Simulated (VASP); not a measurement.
# Gd (Fm-3m) in VASP: single point with BLYP

Aim: the single point of Gd with BLYP.

Everything below comes from runs of VASP 6.6.1. Logs are shortened: lines on timing, memory, paths and dates and some standing lists are left out, and cuts for length are marked.

## 1. The cell of the first run

The structure is cubic, space group Fm-3m (No. 225). Conventional cell: a = 5.172 Å, b = 5.172 Å, c = 5.172 Å, α = 90.00°, β = 90.00°, γ = 90.00°. Within 4.8 Å of Gd (site symmetry m-3m) lie 12 Gd at 3.66 Å.

This isn't the form of Gd at room conditions, which is hcp.

## 2. Single point, BLYP, collinear spin, ferromagnetic start

Contents of INCAR:

```
PREC = Accurate
ENCUT = 600
EDIFF = 1E-6
ISMEAR = 1
SIGMA = 0.05
LREAL = F
LASPH = T
NELM = 200
ALGO = Normal
ISIF = 2
LWAVE = F
LCHARG = F
ISPIN = 2
MAGMOM = 4.9
LORBIT = 11
LMAXMIX = 6
GGA = B5
ALDAX = 1.0
AGGAX = 1.0
AGGAC = 1.0
ALDAC = 0.0
NBANDS = 19
GGA_COMPAT = F
```

Contents of KPOINTS:

```
regular mesh
0
Gamma
  7 7 7
```

Contents of POSCAR:

```
Gd
1.0
    0.0000000000      2.5858190900      2.5858190900
    2.5858190900      0.0000000000      2.5858190900
    2.5858190900      2.5858190900      0.0000000000
Gd
1
Direct
    0.0000000000      0.0000000000      0.0000000000
```

Potentials or basis: VASP PAW PBE potentials, release 64 (Gd).

Run with:

```sh
cat potpaw_PBE.64/Gd/POTCAR > POTCAR
mpirun -np 1 vasp_std > vasp.out
```

OUTCAR:

```text
PREC = Accurate
   ENCUT = 600
   EDIFF = 1E-6
   ISMEAR = 1
   LREAL = F
   LASPH = T
   NELM = 200
   ISIF = 2
   ISPIN = 2
   LORBIT = 11
   GGA = B5

 ion  position               nearest neighbor table
   1  0.000  0.000  0.000-

  LATTYP: Found a face centered cubic cell.
 ALAT       =     5.1716381800

  Lattice vectors:

 A1 = (   0.0000000000,   2.5858190900,   2.5858190900)
 A2 = (   2.5858190900,   0.0000000000,   2.5858190900)
 A3 = (   2.5858190900,   2.5858190900,   0.0000000000)

Analysis of symmetry for initial positions (statically):
=====================================================================
 Subroutine PRICEL returns:
 Original cell was already a primitive cell.

 Routine SETGRP: Setting up the symmetry group for a
 face centered cubic supercell.

 Subroutine GETGRP returns: Found 48 space group operations
 (whereof 48 operations were pure point group operations)
 out of a pool of 48 trial point group operations.

The static configuration has the point symmetry O_h .

Analysis of symmetry for dynamics (positions and initial velocities):
=====================================================================
 Subroutine PRICEL returns:
 Original cell was already a primitive cell.

 Routine SETGRP: Setting up the symmetry group for a
 face centered cubic supercell.

 Subroutine GETGRP returns: Found 48 space group operations
 (whereof 48 operations were pure point group operations)
 out of a pool of 48 trial point group operations.

The dynamic configuration has the point symmetry O_h .

Analysis of structural, dynamic, and magnetic symmetry:
=====================================================================
 Subroutine PRICEL returns:
 Original cell was already a primitive cell.

 Routine SETGRP: Setting up the symmetry group for a
 face centered cubic supercell.

 Subroutine GETGRP returns: Found 48 space group operations
 (whereof 48 operations were pure point group operations)
 out of a pool of 48 trial point group operations.

The overall configuration has the point symmetry O_h .

 Subroutine INISYM returns: Found 48 space group operations
 (whereof 48 operations are pure point group operations),
 and found     1 'primitive' translations

----------------------------------------------------------------------------------------

                                     Primitive cell

  volume of cell :      34.5800

  direct lattice vectors                    reciprocal lattice vectors
     0.000000000  2.585819090  2.585819090    -0.193362328  0.193362328  0.193362328
     2.585819090  0.000000000  2.585819090     0.193362328 -0.193362328  0.193362328
[... 99 lines left out ...]
  volume/ion in A,a.u.               =      34.58       233.36
  Fermi-wavevector in a.u.,A,eV,Ry     =   1.316914  2.488607 23.596086  1.734263
  Thomas-Fermi vector in A             =   2.446993
   LORBIT       =     11    0 simple, 1 ext, 2 COOP (PROOUT), +10 PAW based schemes
   GGA     = B5    functional components
   LHFCALC =     F    Hartree Fock is set to
   AEXX    =    0.0000 exact exchange contribution
   IVDW    =     0    specifies the selected vdW correction
   LEPSILON=     F    determine dielectric tensor
   LRPA    =     F    only Hartree local field effects (RPA)
 spin polarized calculation
 Methfessel and Paxton  Order N= 1 SIGMA  =   0.05
  energy-cutoff  :      600.00
  volume of cell :       34.58
 maximum number of plane-waves:      1173
 NGX is ok and might be reduce to    30

 number of electron      17.9999996 magnetization       7.1899006

 Free energy of the ion-electron system (eV)
  ---------------------------------------------------
  ext. energy  EPLUGINS =         0.00000000
  ---------------------------------------------------
  free energy    TOTEN  =       -10.51024388 eV

  energy without entropy =      -10.50926071  energy(sigma->0) =      -10.50991616

 E-fermi :   3.3051     XC(G=0):  -9.2785

 val. band max:        3.2998072122   @ k =  -0.2857   0.2857   0.0000
 cond. band min:       3.3123304650   @ k =  -0.4286   0.2857   0.0000
 fundamental gap:      0.0125232528
 Fermi energy:         3.3050972900

 spin component 1

 k-point     1 :       0.0000    0.0000    0.0000
  band No.  band energies     occupation
      1     -41.7397      1.00000
      2     -18.9835      1.00000
      3     -18.9835      1.00000
      4     -18.9835      1.00000
      5      -1.4642      1.00000
      6      -1.4451      1.00000
[... 416 lines left out ...]
      5      -1.4198      1.00000
      6      -1.4052      1.00000
[... 11 lines left out ...]
     18      11.2601      0.00000
     19      12.0228      0.00000
 Fermi energy:         3.3050972900

 spin component 2

 k-point     1 :       0.0000    0.0000    0.0000
  band No.  band energies     occupation
      1     -38.7764      1.00000
      2     -16.8168      1.00000
      3     -16.8168      1.00000
      4     -16.8168      1.00000
      5      -0.9589      1.00000
      6       3.4892     -0.00000
[... 417 lines left out ...]
      6       3.4195     -0.00283
[... 11 lines left out ...]
     18      12.3061      0.00000
     19      13.0560      0.00000

------------------------ aborting loop because EDIFF is reached ----------------------------------------

  FORCE on cell =-STRESS in cart. coord.  units (eV):
  Direction    XX          YY          ZZ          XY          YZ          ZX
  --------------------------------------------------------------------------------------
  -------------------------------------------------------------------------------------
  Total       -0.1529465     -0.1529465     -0.1529465      0.0000000      0.0000000      0.0000000
  in kB       -7.0864027     -7.0864027     -7.0864027      0.0000000      0.0000000      0.0000000
  external PRESSURE =      -7.0864027 kB  Pullay stress =       0.0000000 kB

 VOLUME and BASIS-vectors are now :
 -----------------------------------------------------------------------------
  energy-cutoff  :      600.00
  volume of cell :       34.58
      direct lattice vectors                 reciprocal lattice vectors
     0.000000000  2.585819090  2.585819090    -0.193362328  0.193362328  0.193362328
     2.585819090  0.000000000  2.585819090     0.193362328 -0.193362328  0.193362328
     2.585819090  2.585819090  0.000000000     0.193362328  0.193362328 -0.193362328

 POSITION                                       TOTAL-FORCE (eV/Angst)
 -----------------------------------------------------------------------------------
      0.00000      0.00000      0.00000        -0.000000      0.000000      0.000000
 -----------------------------------------------------------------------------------
    total drift:                               -0.000000     -0.000000      0.000000

  FREE ENERGIE OF THE ION-ELECTRON SYSTEM (eV)
  ---------------------------------------------------
  free  energy   TOTEN  =       -10.5102438801 eV

  energy  without entropy=      -10.5092607076  energy(sigma->0) =      -10.50991616

 total charge

# of ion       s       p       d       f       tot
--------------------------------------------------
    1        2.073   5.542   0.574   7.031  15.220

 magnetization (x)

# of ion       s       p       d       f       tot
--------------------------------------------------
    1        0.002  -0.061   0.120   6.764   6.825
```

OSZICAR:

```text
N       E                     dE             d eps       ncg     rms          rms(c)
DAV:   1     0.107189093615E+03    0.10719E+03   -0.66421E+03  1929   0.519E+03
DAV:   2     0.930436199198E+01   -0.97885E+02   -0.86252E+02  1977   0.322E+02
[... 15 lines left out ...]
DAV:  18    -0.105101960575E+02    0.22723E-03   -0.11170E-03  2612   0.787E-01    0.233E-01
DAV:  19    -0.105101684806E+02    0.27577E-04   -0.33771E-04  2650   0.404E-01    0.288E-01
DAV:  20    -0.105102417571E+02   -0.73277E-04   -0.76751E-05  2551   0.262E-01    0.301E-01
DAV:  21    -0.105102564320E+02   -0.14675E-04   -0.10214E-05  2456   0.626E-02    0.263E-01
DAV:  22    -0.105102436484E+02    0.12784E-04   -0.33442E-05  2244   0.177E-01    0.550E-02
DAV:  23    -0.105102438801E+02   -0.23179E-06   -0.59710E-06  2383   0.637E-02
   1 F= -.10510244E+02 E0= -.10509916E+02  d E =-.983173E-03  mag=     7.1900
```

stdout:

```text
POSCAR found type information on POSCAR Gd
 POSCAR found :  1 types and       1 ions
 scaLAPACK will be used
 -----------------------------------------------------------------------------
|                                                                             |
|                                                                             |
|     You enforced a specific xc type in the INCAR file but a different       |
|     I HOPE YOU KNOW WHAT YOU ARE DOING!                                     |
|                                                                             |
 -----------------------------------------------------------------------------

 LDA part: xc-table for (Slater(with rela. corr.)+VWN5), standard interpolation
 POSCAR, INCAR and KPOINTS ok, starting setup
 FFT: planning ... GRIDC
 FFT: planning ... GRID_SOFT
 FFT: planning ... GRID
 WAVECAR not read
 entering main loop
```

It used 150 s of CPU time on 1 thread of Intel Xeon 8481C, with other jobs on the host.

What came out:

* Free energy: -10.5102 eV
* Pressure: -0.7 GPa
* Net moment: 7.19 μB per cell
* Site moments: Gd +6.83 μB
* Valence electrons inside the program's atomic spheres: Gd 15.22

Levels at points of the mesh, in eV from the Fermi level:
Spin up:
```
           k point  band 8  band 9  band 10  band 11  band 12  band 13  band 14  band 15  band 16  band 17
(0.00, 0.00, 0.00)   -4.70   -4.70    -4.62    -4.62    -4.62     1.33     1.33     1.33     3.39     3.39
```
Spin down:
| k point | band 2 | band 3 | band 4 | band 5 | band 6 | band 7 | band 8 | band 9 |
| --- | --- | --- | --- | --- | --- | --- | --- | --- |
| (0.00, 0.00, 0.00) | -20.12 | -20.12 | -20.12 | -4.26 | 0.18 | 0.37 | 0.37 | 0.37 |

Caveat: the PAW data sets were made with another functional, which shifts forces and pressure a little; spin-orbit coupling is left out, which moves the levels of the heavy elements; semilocal functionals describe open f shells poorly, which spoils levels, moments and volumes. The state reached can hang on the start; a lower one may exist.
